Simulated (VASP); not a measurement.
# Al4Co (R-3c) in VASP: single point with r2SCAN

Aim: the single point of Al4Co with r2SCAN.

All numbers are computed with VASP 6.6.1; they aren't measurements. Logs are shortened: lines on timing, memory, paths and dates and some standing lists are left out, and cuts for length are marked.

## 1. The cell of the first run

The structure is trigonal, space group R-3c (No. 167). The conventional cell has a = 7.290 Å, b = 7.290 Å, c = 10.099 Å, α = 90.00°, β = 90.00°, γ = 120.00°. Al (site symmetry 32) has 2 Co at 2.52 Å and 9 Al at 2.80 to 2.82 Å within 3.3 Å. Al (site symmetry 2) has 2 Co at 2.42 Å and 11 Al at 2.80 to 3.43 Å within 3.5 Å. Co (site symmetry -3) has 8 Al at 2.42 to 2.52 Å within 3.2 Å.

## 2. Single point, r2SCAN

POSCAR

```
Al4Co
1.0
    3.6447518270      2.1042984484      3.3661813886
   -3.6447518270      2.1042984484      3.3661813886
    0.0000000000     -4.2085968969      3.3661813886
Al Co
8 2
Direct
    0.2500000000      0.2500000000      0.2500000000
    0.7500000000      0.7500000000      0.7500000000
    0.6339477868      0.8660522132      0.2500000000
    0.2500000000      0.6339477868      0.8660522132
    0.8660522132      0.2500000000      0.6339477868
    0.3660522132      0.1339477868      0.7500000000
    0.7500000000      0.3660522132      0.1339477868
    0.1339477868      0.7500000000      0.3660522132
    0.0000000000      0.0000000000      0.0000000000
    0.5000000000      0.5000000000      0.5000000000
```

INCAR.step1

```
  PREC = Accurate
  ENCUT = 520
  ISMEAR = 0
  SIGMA = 0.1
  LREAL = False
  LASPH = True
  NELM = 80
  NBANDS = 32
  GGA = PE
  ALGO = Normal
  EDIFF = 1E-4
  LWAVE = True
  LCHARG = False
```

INCAR.step2

```
  PREC = Accurate
  ENCUT = 520
  EDIFF = 1E-6
  ISMEAR = 0
  SIGMA = 0.1
  LREAL = False
  LASPH = True
  NELM = 80
  ALGO = Normal
  ISIF = 2
  LWAVE = False
  LCHARG = False
  METAGGA = R2SCAN
  LMIXTAU = True
  NBANDS = 32
  ISTART = 1
```

KPOINTS

```
regular mesh
0
Gamma
  6 6 6
```

Potentials or basis: VASP PAW PBE potentials, release 64 (Al, Co).

The run is started by

```sh
cat potpaw_PBE.64/Al/POTCAR potpaw_PBE.64/Co/POTCAR > POTCAR
cp INCAR.step1 INCAR
mpirun -np 1 vasp_std > vasp.out
cp INCAR.step2 INCAR
mpirun -np 1 vasp_std > vasp.out
```

OUTCAR:

```text
PREC = Accurate
   ENCUT = 520
   EDIFF = 1E-6
   ISMEAR = 0
   LREAL = False
   LASPH = True
   NELM = 80
   ISIF = 2
   METAGGA = R2SCAN
   ISTART = 1

 ion  position               nearest neighbor table
   1  0.250  0.250  0.250-   9 2.52  10 2.52   4 2.80   5 2.80   3 2.80   7 2.82   8 2.82   8 2.82
                             7 2.82   6 2.82   6 2.82
   2  0.750  0.750  0.750-   9 2.52  10 2.52   7 2.80   8 2.80   6 2.80   5 2.82   4 2.82   5 2.82
                             4 2.82   3 2.82   3 2.82
   3  0.634  0.866  0.250-   9 2.42  10 2.42   1 2.80   7 2.82   8 2.82   7 2.82   8 2.82   2 2.82
                             2 2.82   6 3.33   6 3.33
   4  0.250  0.634  0.866-  10 2.42   9 2.42   1 2.80   2 2.82   6 2.82   6 2.82   2 2.82   8 2.82
                             8 2.82   7 3.33   7 3.33
   5  0.866  0.250  0.634-   9 2.42  10 2.42   1 2.80   2 2.82   6 2.82   2 2.82   6 2.82   7 2.82
                             7 2.82   8 3.33   8 3.33
   6  0.366  0.134  0.750-   9 2.42  10 2.42   2 2.80   5 2.82   4 2.82   4 2.82   5 2.82   1 2.82
                             1 2.82   3 3.33   3 3.33
   7  0.750  0.366  0.134-  10 2.42   9 2.42   2 2.80   3 2.82   1 2.82   1 2.82   3 2.82   5 2.82
                             5 2.82   4 3.33   4 3.33
   8  0.134  0.750  0.366-   9 2.42  10 2.42   2 2.80   1 2.82   3 2.82   1 2.82   3 2.82   4 2.82
                             4 2.82   5 3.33   5 3.33
   9  0.000  0.000  0.000-   3 2.42   6 2.42   5 2.42   8 2.42   7 2.42   4 2.42   1 2.52   2 2.52

  10  0.500  0.500  0.500-   3 2.42   6 2.42   4 2.42   7 2.42   5 2.42   8 2.42   1 2.52   2 2.52

  LATTYP: Found a trigonal (rhomboedric) cell.
 ALAT       =     5.3891989183
 COS(alpha) =     0.0852182487

  Lattice vectors:

 A1 = (   3.6447518270,   2.1042984484,   3.3661813886)
 A2 = (  -3.6447518270,   2.1042984484,   3.3661813886)
 A3 = (   0.0000000000,  -4.2085968969,   3.3661813886)

Analysis of symmetry for initial positions (statically):
=====================================================================
 Subroutine PRICEL returns:
 Original cell was already a primitive cell.

 Routine SETGRP: Setting up the symmetry group for a
 trigonal (rhombohedral) supercell.

 Subroutine GETGRP returns: Found 12 space group operations
 (whereof  6 operations were pure point group operations)
 out of a pool of 12 trial point group operations.

The static configuration has the point symmetry S_6 .
 The point group associated with its full space group is D_3d.

Analysis of symmetry for dynamics (positions and initial velocities):
=====================================================================
 Subroutine PRICEL returns:
 Original cell was already a primitive cell.

 Routine SETGRP: Setting up the symmetry group for a
 trigonal (rhombohedral) supercell.

 Subroutine GETGRP returns: Found 12 space group operations
 (whereof  6 operations were pure point group operations)
 out of a pool of 12 trial point group operations.

The dynamic configuration has the point symmetry S_6 .
 The point group associated with its full space group is D_3d.

 Subroutine INISYM returns: Found 12 space group operations
 (whereof  6 operations are pure point group operations),
 and found     1 'primitive' translations

----------------------------------------------------------------------------------------

                                     Primitive cell

  volume of cell :     154.9045

  direct lattice vectors                    reciprocal lattice vectors
     3.644751827  2.104298448  3.366181389     0.137183552  0.079202960  0.099024175
    -3.644751827  2.104298448  3.366181389    -0.137183552  0.079202960  0.099024175
     0.000000000 -4.208596897  3.366181389     0.000000000 -0.158405921  0.099024175

  length of vectors
     5.389198918  5.389198918  5.389198918     0.186810661  0.186810661  0.186810661

  position of ions in fractional coordinates (direct lattice)
     0.250000000  0.250000000  0.250000000
     0.750000000  0.750000000  0.750000000
     0.633947787  0.866052213  0.250000000
     0.250000000  0.633947787  0.866052213
     0.866052213  0.250000000  0.633947787
     0.366052213  0.133947787  0.750000000
     0.750000000  0.366052213  0.133947787
     0.133947787  0.750000000  0.366052213
     0.000000000  0.000000000  0.000000000
     0.500000000  0.500000000  0.500000000

  ion indices of the primitive-cell ions
   primitive index   ion index
                 1           1
                 2           2
                 3           3
                 4           4
                 5           5
                 6           6
                 7           7
                 8           8
                 9           9
                10          10

----------------------------------------------------------------------------------------

 KPOINTS: regular mesh

Automatic generation of k-mesh.
 Grid dimensions read from file:
 generate k-points for:    6    6    6

 Generating k-lattice:

  Cartesian coordinates                     Fractional coordinates (reciprocal lattice)
     0.022863925  0.013200493  0.016504029     0.166666667 -0.000000000 -0.000000000
    -0.022863925  0.013200493  0.016504029    -0.000000000  0.166666667 -0.000000000
     0.000000000 -0.026400987  0.016504029     0.000000000  0.000000000  0.166666667

  Length of vectors
     0.031135110  0.031135110  0.031135110

  Shift w.r.t. Gamma in fractional coordinates (k-lattice)
     0.000000000  0.000000000  0.000000000

 Subroutine IBZKPT returns following result:
 ===========================================

 Found     32 irreducible k-points:

 Following reciprocal coordinates:
            Coordinates               Weight
  0.000000  0.000000  0.000000      1.000000
  0.166667  0.000000  0.000000      6.000000
  0.333333  0.000000  0.000000      6.000000
  0.500000 -0.000000  0.000000      3.000000
  0.166667  0.166667  0.000000      6.000000
  0.333333  0.166667 -0.000000     12.000000
[... 16 lines left out ...]
  0.500000  0.500000  0.166667      6.000000
 -0.333333  0.500000  0.166667     12.000000
 [... further k-points ...]
   k-points           NKPTS =     32   k-points in BZ     NKDIM =     32   number of bands    NBANDS=     32
   number of dos      NEDOS =    301   number of ions     NIONS =     10
   total plane-waves  NPLWV =  64000
   dimension x,y,z NGX =    40 NGY =   40 NGZ =   40
   dimension x,y,z NGXF=    80 NGYF=   80 NGZF=   80
   ions per type =               8   2
   NGX,Y,Z   is equivalent  to a cutoff of  12.34, 12.34, 12.34 a.u.
   NGXF,Y,Z  is equivalent  to a cutoff of  24.68, 24.68, 24.68 a.u.
 SYSTEM =  unknown system
   PREC   = accura    normal or accurate (medium, high low for compatibility)
   ISTART =      1    job   : 0-new  1-cont  2-samecut
   ICHARG =      0    charge: 1-file 2-atom 10-const
   ISPIN  =      1    spin polarized calculation?
   LNONCOLLINEAR =      F non collinear calculations
   LSORBIT =      F    spin-orbit coupling
   LASPH  =      T    aspherical Exc in radial PAW
   ENCUT  =  520.0 eV  38.22 Ry    6.18 a.u.  10.02 10.02 10.02*2*pi/ulx,y,z
   NELM   =     80;   NELMIN=  2; NELMDL=  0     # of ELM steps
   EDIFF  = 0.1E-05   stopping-criterion for ELM
   LREAL  =      F    real-space projection
   EDIFFG = 0.1E-04   stopping-criterion for IOM
   NSW    =      0    number of steps for IOM
   IBRION =     -1    ionic relax: 0-MD 1-quasi-New 2-CG
   NFREE  =      0    steps in history (QN), initial steepest desc. (CG)
   ISIF   =      2    stress and relaxation
   ISYM   =      2    0-nonsym 1-usesym 2-fastsym
   POTIM  = 0.5000    time-step for ionic-motion
   TEBEG  =    0.0;   TEEND  =   0.0 temperature during run
   PSTRESS=    0.0 pullay stress
   NELECT =      42.0000    total number of electrons
   NUPDOWN=      -1.0000    fix difference up-down
   EMIN   =  10.00;   EMAX   =-10.00  energy-range for DOS
   EFERMI =   0.00;   METHOD = LEGACY
   ISMEAR =     0;   SIGMA  =   0.10  broadening in eV -4-tet -1-fermi 0-gaus
   EFERMI_NEDOS =   21; number of points for ismear=-14 and -15
   IALGO  =     38    algorithm
   IMIX   =      4    mixing-type and parameters
     AMIX     =   0.40;   BMIX     =  1.00
     AMIX_MAG =   1.60;   BMIX_MAG =  1.00
  volume/ion in A,a.u.               =      15.49       104.53
  Fermi-wavevector in a.u.,A,eV,Ry     =   1.059587  2.002329 15.275592  1.122724
  Thomas-Fermi vector in A             =   2.194938
   LORBIT       =      0    0 simple, 1 ext, 2 COOP (PROOUT), +10 PAW based schemes
   METAGGA = R2SCAN    functional components
   LHFCALC =     F    Hartree Fock is set to
   AEXX    =    0.0000 exact exchange contribution
   IVDW    =     0    specifies the selected vdW correction
   LEPSILON=     F    determine dielectric tensor
   LRPA    =     F    only Hartree local field effects (RPA)
 non-spin polarized calculation
 Gauss-broadening in eV      SIGMA  =   0.10
  energy-cutoff  :      520.00
  volume of cell :      154.90
 maximum number of plane-waves:      4200
   NGX = 21   NGY = 21   NGZ = 21

 number of electron      41.9999982 magnetization

 Free energy of the ion-electron system (eV)
  ---------------------------------------------------
  ext. energy  EPLUGINS =         0.00000000
  ---------------------------------------------------
  free energy    TOTEN  =       -81.41015205 eV

  energy without entropy =      -81.38493882  energy(sigma->0) =      -81.39754543

 E-fermi :   7.9482     XC(G=0): -11.3206

 val. band max:        7.9457932923   @ k =  -0.3333   0.3333   0.3333
 cond. band min:       7.9566037220   @ k =   0.5000   0.3333   0.3333
 fundamental gap:      0.0108104296
 Fermi energy:         7.9482047691

 k-point     1 :       0.0000    0.0000    0.0000
  band No.  band energies     occupation
      1      -3.2413      2.00000
      2       1.8235      2.00000
      3       1.9381      2.00000
      4       1.9381      2.00000
      5       2.0812      2.00000
      6       2.0812      2.00000
[... 24 lines left out ...]
     31      11.2982      0.00000
     32      13.3628      0.00000

 k-point     2 :       0.1667    0.0000    0.0000
  band No.  band energies     occupation
      1      -3.0874      2.00000
      2       0.4904      2.00000
      3       2.0019      2.00000
      4       2.0100      2.00000
      5       2.2758      2.00000
      6       2.5109      2.00000
[... 24 lines left out ...]
     31      12.0988      0.00000
     32      12.4081      0.00000

 k-point     3 :       0.3333    0.0000    0.0000
  band No.  band energies     occupation
      1      -2.6276      2.00000
      2      -0.8206      2.00000
      3       2.2817      2.00000
      4       2.3056      2.00000
      5       2.7575      2.00000
      6       3.0581      2.00000
[... 24 lines left out ...]
     31      11.4743      0.00000
     32      12.3677      0.00000

 k-point     4 :       0.5000   -0.0000    0.0000
  band No.  band energies     occupation
      1      -1.8681      2.00000
      2      -1.8681      2.00000
      3       2.7643      2.00000
      4       2.7643      2.00000
      5       2.8827      2.00000
      6       2.8827      2.00000
[... 654 lines left out ...]
     31      13.0363      0.00000
     32      13.3531      0.00000

 k-point    23 :       0.5000    0.5000    0.1667
  band No.  band energies     occupation
      1      -0.7390      2.00000
      2      -0.4354      2.00000
      3      -0.2099      2.00000
      4      -0.1380      2.00000
      5       2.1413      2.00000
      6       2.9454      2.00000
[... 24 lines left out ...]
     31      12.2732      0.00000
     32      12.5173      0.00000

 k-point    24 :      -0.3333    0.5000    0.1667
  band No.  band energies     occupation
      1      -1.1434      2.00000
      2      -1.0026      2.00000
      3       0.2067      2.00000
      4       0.8676      2.00000
      5       1.6608      2.00000
      6       2.5150      2.00000
[... 24 lines left out ...]
     31      12.8542      0.00000
     32      12.9709      0.00000

 [... further k-points ...]
[... 5 lines left out ...]
  --------------------------------------------------------------------------------------
  -------------------------------------------------------------------------------------
  Total       -3.1329330     -3.1329330     -2.8902465      0.0000000      0.0000000      0.0000000
  in kB      -32.4039260    -32.4039260    -29.8938195      0.0000000      0.0000000      0.0000000
  external PRESSURE =     -31.5672238 kB  Pullay stress =       0.0000000 kB

 VOLUME and BASIS-vectors are now :
 -----------------------------------------------------------------------------
  energy-cutoff  :      520.00
  volume of cell :      154.90
      direct lattice vectors                 reciprocal lattice vectors
     3.644751827  2.104298448  3.366181389     0.137183552  0.079202960  0.099024175
    -3.644751827  2.104298448  3.366181389    -0.137183552  0.079202960  0.099024175
     0.000000000 -4.208596897  3.366181389     0.000000000 -0.158405921  0.099024175

 POSITION                                       TOTAL-FORCE (eV/Angst)
 -----------------------------------------------------------------------------------
      0.00000     -0.00000      2.52464        -0.000000     -0.000000     -0.000000
      0.00000     -0.00000      7.57391        -0.000000      0.000000     -0.000000
     -0.84596      2.10430      5.89082         0.047584      0.000000      0.000000
     -1.39939     -1.78477      5.89082        -0.023792      0.041209     -0.000000
      2.24536     -0.31952      5.89082        -0.023792     -0.041209     -0.000000
      0.84596     -2.10430      4.20773        -0.047584     -0.000000     -0.000000
      1.39939      1.78477      4.20773         0.023792     -0.041209     -0.000000
     -2.24536      0.31952      4.20773         0.023792      0.041209     -0.000000
      0.00000      0.00000      0.00000        -0.000000      0.000000     -0.000000
      0.00000     -0.00000      5.04927        -0.000000     -0.000000     -0.000000
 -----------------------------------------------------------------------------------
    total drift:                                0.000000      0.000000     -0.000000

  FREE ENERGIE OF THE ION-ELECTRON SYSTEM (eV)
  ---------------------------------------------------
  free  energy   TOTEN  =       -81.4101520483 eV

  energy  without entropy=      -81.3849388165  energy(sigma->0) =      -81.39754543
```

It took 6.5 min on 1 thread of AMD EPYC 9R45 (Zen 5), shared host; peak memory 0.3 GiB.

Results:

```yaml
Free_energy: -81.4102 eV
Pressure: -3.2 GPa
Largest_force: 0.048 eV/Å
Band_gap_on_the_k_mesh: zero (bands 21 and 22 overlap by 2.43 eV)
```

Forces on the atoms (eV/Å):
```
Al   0.000  0.000  0.000
Al   0.000  0.000  0.000
Al   0.048  0.000  0.000
Al  -0.024  0.041  0.000
Al  -0.024 -0.041  0.000
Al  -0.048  0.000  0.000
Al   0.024 -0.041  0.000
Al   0.024  0.041  0.000
Co   0.000  0.000  0.000
Co   0.000  0.000  0.000
```

Stress tensor (GPa, compression positive):
```
-3.24  0.00  0.00
 0.00 -3.24  0.00
 0.00  0.00 -2.99
```

Levels at points of the mesh, in eV from the Fermi level:
```
           k point  band 17  band 18  band 19  band 20  band 21  band 22  band 23  band 24  band 25  band 26
(0.00, 0.00, 0.00)    -1.75    -1.75    -0.63    -0.63    -0.35    -0.35     0.60     1.07     1.07     1.35
(0.50, 0.00, 0.00)    -1.50    -1.50    -0.72    -0.72    -0.06    -0.06     1.30     1.30     1.98     1.98
(0.50, 0.50, 0.00)    -1.77    -1.71    -0.49    -0.41    -0.09     0.44     0.67     1.63     2.40     2.42
(0.50, 0.50, 0.50)    -1.63    -1.63     1.84     1.84     1.84     1.84     2.30     2.30     3.20     3.20
```

Caveat: the cell stands under tension; the PAW data sets were made with another functional, which shifts forces and pressure a little; the run has no spin polarisation.
